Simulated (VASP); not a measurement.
Set up this calculation in VASP 6.6.1, as the native input.

- Task: single point
- Functional: LDA
- Potentials or basis: VASP PAW LDA potentials, release 64 (Ti_sv, O, C)
- Cutoff: 520 eV
- k mesh: 1 × 1 × 1, shifted
- Occupations: fermi-dirac, width 0.01 eV
- Spin: no spin polarisation
- Dipole correction: no
- Further INCAR settings: ALGO = Normal; EDIFF = 1e-06; NBANDS = 116

The structure of Ti8CO16 (a cell with a defect) lies in POSCAR:

```
Ti8CO16
1.0
    4.6435389800      4.6435389800      0.0000000000
   -4.6435389800      4.6435389800      0.0000000000
    0.0000000000      0.0000000000      5.9273749100
Ti O C
8 16 1
Direct
   -0.0190421500      0.5029655600     -0.0088751400
    0.4969921600     -0.0026151000     -0.0038707400
   -0.0265129700      0.0175737500      0.2647828000
    0.4904331900      0.5058318200      0.2400940100
    0.0417643000      0.5309585700      0.4785152300
    0.5276874400      0.0380708500      0.5213569100
    0.0157115000     -0.0033848500      0.7627814100
    0.5127101400      0.4943981000      0.7606660500
    0.1827148700      0.4418126200      0.2093087500
    0.6822737000      0.0142705800      0.2502136400
   -0.0140237100      0.1852587900     -0.0054001500
    0.4979995400      0.7032481000     -0.0055590700
    0.0042407900      0.8024524100     -0.0039846500
    0.4965234600      0.2997565000     -0.0042921000
    0.2992242900     -0.0732604300      0.2922319500
    0.8014586500      0.5107383100      0.2376159000
    0.1974749100      0.5027674500      0.7409137400
    0.6925099900      0.0054065600      0.7674219200
   -0.0009685600      0.1950310600      0.4971461200
    0.4903475900      0.7175124500      0.5152949100
   -0.0379739800      0.8145623600      0.5021409700
    0.4888262400      0.3111115600      0.4932979500
    0.3072825300      0.0091112000      0.7468656900
    0.7974582900      0.4984288400      0.7364263700
    0.3141952500      0.7323676000      0.3854834400
```

The input as run:

INCAR

```
SYSTEM = Ti8CO16
PREC = Accurate ; ENCUT = 520
EDIFF = 1E-6 ; ISMEAR = -1
SIGMA = 0.01 ; LREAL = .FALSE.
LASPH = .TRUE. ; NELM = 120
ALGO = Normal ; ISIF = 2
LWAVE = .FALSE. ; LCHARG = .TRUE.
GGA = CA ; LELF = .TRUE.
LVHAR = .TRUE. ; NBANDS = 116
GGA_COMPAT = .FALSE.
```

KPOINTS

```
Automatic mesh
0
Gamma
  1 1 1
  0.25 0.25 0.25
```

Potentials or basis: VASP PAW LDA potentials, release 64 (Ti_sv, O, C).

Command:

```sh
$ cat potpaw_LDA.64/Ti_sv/POTCAR potpaw_LDA.64/O/POTCAR potpaw_LDA.64/C/POTCAR > POTCAR
$ mpirun -np 1 vasp_std > vasp.out
```

Results of the run:

| Item | Value |
| --- | --- |
| Pressure | -5.2 GPa |
| Largest force | 0.424 eV/Å |
| Band gap on the k mesh | 0.35 eV |

Run time: 3.6 min on 1 thread of Intel Xeon 8481C, with other jobs on the host, peak memory 0.31 GiB.
